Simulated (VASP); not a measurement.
A run of VASP 6.6.1:

File POSCAR:

```
CsH
1.0
    5.3420435386      0.0000000000      0.0000000000
   -2.6710217693      4.6263454125      0.0000000000
    0.0000000000      0.0000000000      6.3409137530
Cs H
2 2
Direct
    0.3333333333      0.6666666667     -0.0625375603
    0.6666666667      0.3333333333      0.4374624397
    0.3333333333      0.6666666667      0.4375375603
    0.6666666667      0.3333333333      0.9375375603
```

Contents of INCAR.step1:

```
  PREC = Accurate
  ENCUT = 550
  ISMEAR = -1
  SIGMA = 0.02
  LREAL = False
  LASPH = True
  NELM = 120
  NBANDS = 18
  GGA = PE
  ALGO = Normal
  EDIFF = 1E-5
  LWAVE = True
  LCHARG = False
  GGA_COMPAT = False
```

INCAR.step2

```
  PREC = Accurate
  ENCUT = 550
  EDIFF = 1E-6
  ISMEAR = -1
  SIGMA = 0.02
  LREAL = False
  LASPH = True
  NELM = 120
  ALGO = Normal
  ISIF = 2
  LWAVE = False
  LCHARG = False
  METAGGA = R2SCAN
  LMIXTAU = True
  NBANDS = 18
  ISTART = 1
  GGA_COMPAT = False
```

The input KPOINTS:

```
regular mesh
0
Gamma
  6 6 3
```

Potentials or basis: VASP PAW PBE potentials, release 64 (Cs_sv, H).

Run with:

```bash
$ cat potpaw_PBE.64/Cs_sv/POTCAR potpaw_PBE.64/H/POTCAR > POTCAR
$ cp INCAR.step1 INCAR
$ mpirun -np 1 vasp_std > vasp.out
$ cp INCAR.step2 INCAR
$ mpirun -np 1 vasp_std > vasp.out
```

Hardware: 1 thread of Intel Xeon 8481C (shared host).

**Question.** Estimate the wall time of this run.

**Answer.** It took 4 min on 1 thread of Intel Xeon 8481C (shared host), peak memory 0.32 GiB. Counts: k points 14.
